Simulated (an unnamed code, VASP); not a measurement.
TaN in VASP and in the unnamed code

File INCAR:

```
SYSTEM = TaN
  PREC = Accurate
  ENCUT = 600
  EDIFF = 1E-7
  ISMEAR = 0
  SIGMA = 0.1
  LREAL = .FALSE.
  LASPH = .TRUE.
  NELM = 120
  ALGO = Normal
  ISIF = 3
  LWAVE = .FALSE.
  LCHARG = .FALSE.
  IBRION = 2
  NSW = 100
  EDIFFG = -0.002
  GGA_COMPAT = .FALSE.
  NELMIN = 4
```

Contents of KPOINTS:

```
regular mesh
0
G
  16 16 16
  0 0 0
```

The input POSCAR:

```
TaN
1.0
    0.0000000000      2.1747615137      2.1747615137
    2.1747615137      0.0000000000      2.1747615137
    2.1747615137      2.1747615137      0.0000000000
Ta N
1 1
Direct
    0.0000000000      0.0000000000      0.0000000000
    0.5000000000      0.5000000000      0.5000000000
```

Input for the unnamed code:

```yaml
crystal:
  lattice:
    - [0.0, 2.1747615137, 2.1747615137]
    - [2.1747615137, 0.0, 2.1747615137]
    - [2.1747615137, 2.1747615137, 0.0]
  atoms:
    - { symbol: Ta, position: [0.0, 0.0, 0.0] }
    - { symbol: "N", position: [0.5, 0.5, 0.5] }
basis:
  ecutwfc: 420
kpoints:
  mp_grid: { grid: [16, 16, 16] }
hamiltonian:
  xc: lda
  pseudopotentials: { kind: paw, paw: { folder: soft_1 } }
scf:
  occupations: { method: gaussian, width: 0.1 }
output:
  forces: true
  stress: true
  eigenvalues: true
  write_density: true
  write_potential: true
  elf: true
  volumetric_format: npy
relax:
  adjacent_minimum: "off"
  f_tol: 0.002
  max_steps: 80
  cell: { stress_tol: 0.02 }
```

Alike in both runs: task relaxation of cell and atoms; functional LDA; k mesh 16 × 16 × 16; occupations gaussian, width 0.1 eV; no spin polarisation.

```csv
,VASP,unnamed code
version,VASP 6.6.1,unnamed code
potentials or method,"VASP PAW LDA potentials, release 64 (Ta_pv, N), cutoff 600 eV","scalar-relativistic, plane waves, PAW"
valence electrons in the cell,16,18
```

|  | VASP | unnamed code | unnamed code less VASP |
| --- | --- | --- | --- |
| gap on the k mesh at the Fermi level, each at its own relaxed structure (eV) | none | none | - |
| relaxed volume (Å³/atom) | 10.33 | 10.27 | -0.061 |
| relaxed cell length with the largest relative difference (Å) | 3.080 | 3.074 | -0.0060 |

LDA's correlation is that of Perdew and Zunger in VASP and of Perdew and Wang (1992) in the unnamed code. A gap of «none» marks a metal or a gap that the smearing closes. VASP's potentials hold 16 valence electrons a cell and the unnamed code's 18, so a difference there can come from the potentials and not from the codes.

Neither program's run includes spin-orbit coupling.

Cost of the runs:

- unnamed code: 4.9 s of wall time on 2 threads of an AMD EPYC 7R13 (Zen 3), started by `dft run input.yaml --threads 2 --pin off --max-ram 22528MiB --backend cpu --events-out ev --progress --plain --runs-dir out`.

Each time is that of a single run on a host shared with other jobs, which can slow it. The unnamed code's time covers its whole relaxation, of 4 steps. The unnamed code was a development build.
